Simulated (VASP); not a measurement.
# BP (R3m) in VASP: G0W0 quasiparticle levels with PBE

Aim: the G0W0 quasiparticle levels of BP with PBE.

Program: VASP 6.6.1. These are calculated values, not measurements. Logs are shortened: lines on timing, memory, paths and dates and some standing lists are left out, and cuts for length are marked.

## 1. The cell of the first run

It takes space group R3m (No. 160, trigonal). The conventional cell has a = 3.176 Å, b = 3.176 Å, c = 7.872 Å, α = 90.00°, β = 90.00°, γ = 120.00°. B (site symmetry 3m) has 4 P at 1.95 to 1.96 Å within 2.6 Å. Within 2.6 Å of P (site symmetry 3m) lie 4 B at 1.95 to 1.96 Å.

## 2. G0W0 quasiparticle levels, PBE

Contents of POSCAR:

```
BP
1.0
    0.0179056203      2.2635381325      2.2635381325
    2.2635381325      0.0179056203      2.2635381325
    2.2635381325      2.2635381325      0.0179056203
B P
1 1
Direct
    0.0003197658      0.0003197658      0.0003197658
    0.2496802342      0.2496802342      0.2496802342
```

Contents of INCAR.step1:

```
SYSTEM = BP
ALGO = Normal ; EDIFF = 1E-8
ENCUT = 500 ; GGA = PE
ISMEAR = 0 ; LASPH = .TRUE.
LCHARG = .FALSE. ; LREAL = .FALSE.
LWAVE = .TRUE. ; NELM = 80
PREC = Accurate ; SIGMA = 0.01
```

Contents of INCAR.step2:

```
SYSTEM = BP
ALGO = Exact ; EDIFF = 1E-8
ENCUT = 500 ; GGA = PE
ISMEAR = 0 ; ISTART = 1
LASPH = .TRUE. ; LCHARG = .FALSE.
LOPTICS = .TRUE. ; LREAL = .FALSE.
LWAVE = .TRUE. ; NBANDS = 99
NELM = 1 ; PREC = Accurate
SIGMA = 0.01
```

Contents of INCAR.step3:

```
SYSTEM = BP
ALGO = EVGW0 ; EDIFF = 1E-8
ENCUT = 500 ; ENCUTGW = 150.0
GGA = PE ; ISMEAR = 0
ISTART = 1 ; LASPH = .TRUE.
LCHARG = .FALSE. ; LREAL = .FALSE.
LWAVE = .FALSE. ; NBANDS = 99
NBANDSGW = 12 ; NELMGW = 1
NOMEGA = 96 ; OMEGAMAX = 20
PREC = Accurate ; PRECFOCK = Fast
SIGMA = 0.01
```

Contents of KPOINTS:

```
k-points
0
G
  6 6 6
  0 0 0
```

Potentials or basis: VASP PAW PBE potentials, release 64 (B_GW, P_GW).

The run is started by

```
> cat potpaw_PBE.64/B_GW/POTCAR potpaw_PBE.64/P_GW/POTCAR > POTCAR
> cp INCAR.step1 INCAR
> mpirun -np 1 vasp_std > vasp.out
> cp INCAR.step2 INCAR
> mpirun -np 1 vasp_std > vasp.out
> cp INCAR.step3 INCAR
> mpirun -np 1 vasp_std > vasp.out
```

OUTCAR:

```text
SYSTEM = BP
   EDIFF = 1E-8
   ENCUT = 500
   ENCUTGW = 150.0
   GGA = PE
   ISMEAR = 0
   ISTART = 1
   LASPH = .TRUE.
   LREAL = .FALSE.
   NELMGW = 1
   PREC = Accurate
   PRECFOCK = Fast

 ion  position               nearest neighbor table
   1  0.000  0.000  0.000-   2 1.95   2 1.95   2 1.95   2 1.96
   2  0.250  0.250  0.250-   1 1.95   1 1.95   1 1.95   1 1.96

  LATTYP: Found a trigonal (rhomboedric) cell.
 ALAT       =     3.2011764034
 COS(alpha) =     0.5078945658

  Lattice vectors:

 A1 = (   0.0179056203,   2.2635381325,   2.2635381325)
 A2 = (   2.2635381325,   0.0179056203,   2.2635381325)
 A3 = (   2.2635381325,   2.2635381325,   0.0179056203)

Analysis of symmetry for initial positions (statically):
=====================================================================
 Subroutine PRICEL returns:
 Original cell was already a primitive cell.

 Routine SETGRP: Setting up the symmetry group for a
 trigonal (rhombohedral) supercell.

 Subroutine GETGRP returns: Found  6 space group operations
 (whereof  6 operations were pure point group operations)
 out of a pool of 12 trial point group operations.

The static configuration has the point symmetry C_3v.

Analysis of symmetry for dynamics (positions and initial velocities):
=====================================================================
 Subroutine PRICEL returns:
 Original cell was already a primitive cell.

 Routine SETGRP: Setting up the symmetry group for a
 trigonal (rhombohedral) supercell.

 Subroutine GETGRP returns: Found  6 space group operations
 (whereof  6 operations were pure point group operations)
 out of a pool of 12 trial point group operations.

The dynamic configuration has the point symmetry C_3v.

 Subroutine INISYM returns: Found  6 space group operations
 (whereof  6 operations are pure point group operations),
 and found     1 'primitive' translations

----------------------------------------------------------------------------------------

                                     Primitive cell

  volume of cell :      22.9197

  direct lattice vectors                    reciprocal lattice vectors
     0.017905620  2.263538132  2.263538132    -0.223531598  0.221777238  0.221777238
     2.263538132  0.017905620  2.263538132     0.221777238 -0.223531598  0.221777238
     2.263538132  2.263538132  0.017905620     0.221777238  0.221777238 -0.223531598

  length of vectors
     3.201176403  3.201176403  3.201176403     0.385144988  0.385144988  0.385144988

  position of ions in fractional coordinates (direct lattice)
     0.000319766  0.000319766  0.000319766
     0.249680234  0.249680234  0.249680234

  ion indices of the primitive-cell ions
   primitive index   ion index
                 1           1
                 2           2

----------------------------------------------------------------------------------------

 KPOINTS: k-points

Automatic generation of k-mesh.
 Grid dimensions read from file:
 generate k-points for:    6    6    6

 Generating k-lattice:

  Cartesian coordinates                     Fractional coordinates (reciprocal lattice)
    -0.037255266  0.036962873  0.036962873     0.166666667  0.000000000 -0.000000000
     0.036962873 -0.037255266  0.036962873     0.000000000  0.166666667 -0.000000000
     0.036962873  0.036962873 -0.037255266     0.000000000  0.000000000  0.166666667

  Length of vectors
     0.064190831  0.064190831  0.064190831

  Shift w.r.t. Gamma in fractional coordinates (k-lattice)
     0.000000000  0.000000000  0.000000000

 Subroutine IBZKPT returns following result:
 ===========================================

 Found     32 irreducible k-points:

 Following reciprocal coordinates:
            Coordinates               Weight
  0.000000  0.000000  0.000000      1.000000
  0.166667  0.000000 -0.000000      6.000000
  0.333333  0.000000  0.000000      6.000000
  0.500000 -0.000000 -0.000000      3.000000
  0.166667  0.166667  0.000000      6.000000
  0.333333  0.166667  0.000000     12.000000
[... 16 lines left out ...]
  0.500000  0.500000  0.166667      6.000000
 -0.333333  0.500000  0.166667     12.000000
 [... further k-points ...]
   k-points           NKPTS =     32   k-points in BZ     NKDIM =    216   number of bands    NBANDS=     99
   number of dos      NEDOS =    301   number of ions     NIONS =      2
   total plane-waves  NPLWV =  13824
   dimension x,y,z NGX =    24 NGY =   24 NGZ =   24
   dimension x,y,z NGXF=    48 NGYF=   48 NGZF=   48
   ions per type =               1   1
   NGX,Y,Z   is equivalent  to a cutoff of  12.46, 12.46, 12.46 a.u.
   NGXF,Y,Z  is equivalent  to a cutoff of  24.93, 24.93, 24.93 a.u.
 SYSTEM =  BP
   PREC   = accura    normal or accurate (medium, high low for compatibility)
   ISTART =      1    job   : 0-new  1-cont  2-samecut
   ICHARG =      0    charge: 1-file 2-atom 10-const
   ISPIN  =      1    spin polarized calculation?
   LNONCOLLINEAR =      F non collinear calculations
   LSORBIT =      F    spin-orbit coupling
   LASPH  =      T    aspherical Exc in radial PAW
   ENCUT  =  500.0 eV  36.75 Ry    6.06 a.u.   5.84  5.84  5.84*2*pi/ulx,y,z
   NELM   =     60;   NELMIN=  2; NELMDL=  0     # of ELM steps
   EDIFF  = 0.1E-07   stopping-criterion for ELM
   LREAL  =      F    real-space projection
   EDIFFG = 0.1E-06   stopping-criterion for IOM
   NSW    =      0    number of steps for IOM
   IBRION =     -1    ionic relax: 0-MD 1-quasi-New 2-CG
   NFREE  =      0    steps in history (QN), initial steepest desc. (CG)
   ISIF   =      0    stress and relaxation
   ISYM   =      3    0-nonsym 1-usesym 2-fastsym
   POTIM  = 0.5000    time-step for ionic-motion
   TEBEG  =    0.0;   TEEND  =   0.0 temperature during run
   PSTRESS=    0.0 pullay stress
   NELECT =       8.0000    total number of electrons
   NUPDOWN=      -1.0000    fix difference up-down
   EMIN   =  10.00;   EMAX   =-10.00  energy-range for DOS
   EFERMI =   0.00;   METHOD = LEGACY
   ISMEAR =     0;   SIGMA  =   0.01  broadening in eV -4-tet -1-fermi 0-gaus
   EFERMI_NEDOS =   21; number of points for ismear=-14 and -15
   IALGO  =     38    algorithm
   IMIX   =      4    mixing-type and parameters
     AMIX     =   0.40;   BMIX     =  1.00
     AMIX_MAG =   1.60;   BMIX_MAG =  1.00
  volume/ion in A,a.u.               =      11.46        77.33
  Fermi-wavevector in a.u.,A,eV,Ry     =   1.152661  2.178214 18.077077  1.328628
  Thomas-Fermi vector in A             =   2.289311
   LORBIT       =      0    0 simple, 1 ext, 2 COOP (PROOUT), +10 PAW based schemes
   GGA     = PE    functional components
   LHFCALC =     T    Hartree Fock is set to
   PRECFOCK=fast      Normal, Fast or Accurate (Low or Medium for compatibility)
   ENCUT4O =  -1.0   cutoff for four orbital integrals eV
   NKREDX  =     1    reduce k-point grid by
   NKREDY  =     1    reduce k-point grid by
   NKREDZ  =     1    reduce k-point grid by
   AEXX    =    1.0000 exact exchange contribution
   HFSCREEN=    0.0000 screening length (either q_TF or 0.3 A-1)
   HFSCREENC=   0.0000 screening length for correlation (either q_TF or 0.3 A-1)
   ENCUTFOCK=  -1.0 apply spherical cutoff to Coloumb kernel
   IVDW    =     0    specifies the selected vdW correction
   LEPSILON=     F    determine dielectric tensor
   LRPA    =     F    only Hartree local field effects (RPA)
   LRPAFORCE           =     F    calculate RPA forces
   ENCUTGW             = 150.0    cutoff for response function in eV
   ENCUTGWSOFT         = 120.0    soft cutoff for Coulomb kernel in GW response function in eV
   ENCUTLF             =  -1.0    cutoff for local field effects
   NELMGW              =     1    number of iterations in solving QP/BSE equation
   NELMHF              =     1    number of iterations in the inner HF iteration
   NKREDLFX            =     1    NKREDLFY  =   1   NKREDLFZ  =   1
 non-spin polarized calculation
 Gauss-broadening in eV      SIGMA  =   0.01
  energy-cutoff  :      500.00
  volume of cell :       22.92
 maximum number of plane-waves:       592
  NGX = 14; NGY = 14; NGZ = 14
   NGX = 11   NGY = 11   NGZ = 11
 maximum number of plane-waves:       113
 NGX is ok and might be reduce to    14

 QP shifts <psi_nk| G(iteration)W_0 |psi_nk>: iteration 1
 for sc-GW calculations column KS-energies equals QP-energies in previous step
 and V_xc(KS)=  KS-energies - (<T + V_ion + V_H > + <T+V_H+V_ion>^1  + <V_x>^1)

 k-point   1 :       0.0000    0.0000    0.0000
  band No.  KS-energies  QP-energies   sigma(KS)   V_xc(KS)     V^pw_x(r,r')   Z            occupation Imag(sigma)

      1      -8.2751      -8.9997     -13.1627     -12.1042     -20.5745       0.6845       2.0000       1.3156
      2       7.2894       6.7802     -13.9707     -13.3247     -14.9588       0.7884       2.0000       0.0199
      3       7.3943       6.8910     -14.0183     -13.3795     -15.0119       0.7879       2.0000       0.0199
      4       7.3943       6.8910     -14.0183     -13.3795     -15.0119       0.7879       2.0000       0.0199
      5      10.6500      11.0256     -11.6409     -12.1186      -7.2178       0.7862       0.0000      -0.0541
      6      10.8597      11.2431     -11.6531     -12.1415      -7.1656       0.7848       0.0000      -0.0558
      7      10.8597      11.2431     -11.6531     -12.1415      -7.1656       0.7848       0.0000      -0.0558
      8      15.0376      15.4039     -12.2928     -12.7810      -6.1704       0.7504       0.0000      -0.1317
      9      19.0176      18.9456      -9.6386      -9.5470      -3.4079       0.7856       0.0000      -0.3099
     10      19.4339      19.9084     -11.2148     -11.8263      -5.0150       0.7761       0.0000      -0.2667
     11      19.4339      19.9084     -11.2148     -11.8263      -5.0150       0.7761       0.0000      -0.2667
     12      23.1139      23.1744      -9.9476     -10.0254      -2.8599       0.7784       0.0000      -0.6831

 k-point   2 :       0.1667    0.0000   -0.0000
  band No.  KS-energies  QP-energies   sigma(KS)   V_xc(KS)     V^pw_x(r,r')   Z            occupation Imag(sigma)
[... 353 lines left out ...]
      1      -3.1084      -3.7415     -13.7297     -12.8542     -19.1308       0.7231       2.0000       0.5522
      2      -0.9511      -1.7258     -13.7045     -12.6218     -18.3866       0.7155       2.0000       0.3040
      3       1.9537       1.2390     -12.9340     -11.9783     -15.7269       0.7478       2.0000       0.0788
      4       2.0897       1.3846     -12.9398     -11.9997     -15.7030       0.7500       2.0000       0.0766
      5      11.1682      11.4267     -11.0458     -11.3747      -6.2707       0.7861       0.0000      -0.0630
      6      11.8544      12.1296     -10.9942     -11.3432      -6.1305       0.7886       0.0000      -0.0658
      7      16.5558      16.9677     -11.7194     -12.2714      -5.2063       0.7462       0.0000      -0.2178
      8      17.2888      17.7233     -11.6690     -12.2441      -5.1531       0.7556       0.0000      -0.2425
      9      20.3585      20.8304     -11.8815     -12.5156      -4.5643       0.7441       0.0000      -0.4611
     10      23.5931      24.0646     -11.6201     -12.2486      -3.9454       0.7502       0.0000      -0.6782
     11      24.0557      24.5061     -12.2312     -12.8298      -4.5680       0.7524       0.0000      -0.7337
     12      28.0897      28.3475     -11.5997     -11.9482      -3.7615       0.7399       0.0000      -1.0208

 [... further k-points ...]
```

Wall time 4.2 min (1 thread of Intel Xeon 6975P-C (Granite Rapids), shared host); peak memory 0.51 GiB.

Results:

```
Quasiparticle gap                                   : 1.88 eV
Least direct quasiparticle gap                      : 4.13 eV
Band gap of the starting levels on the mesh         : 1.24 eV
Least direct gap of the starting levels on the mesh : 3.26 eV
```

Caveat: the k points lie up to 0.40 Å⁻¹ apart; bands, screening cutoff and mesh are small and nothing is extrapolated, so the quasiparticle values aren't converged.
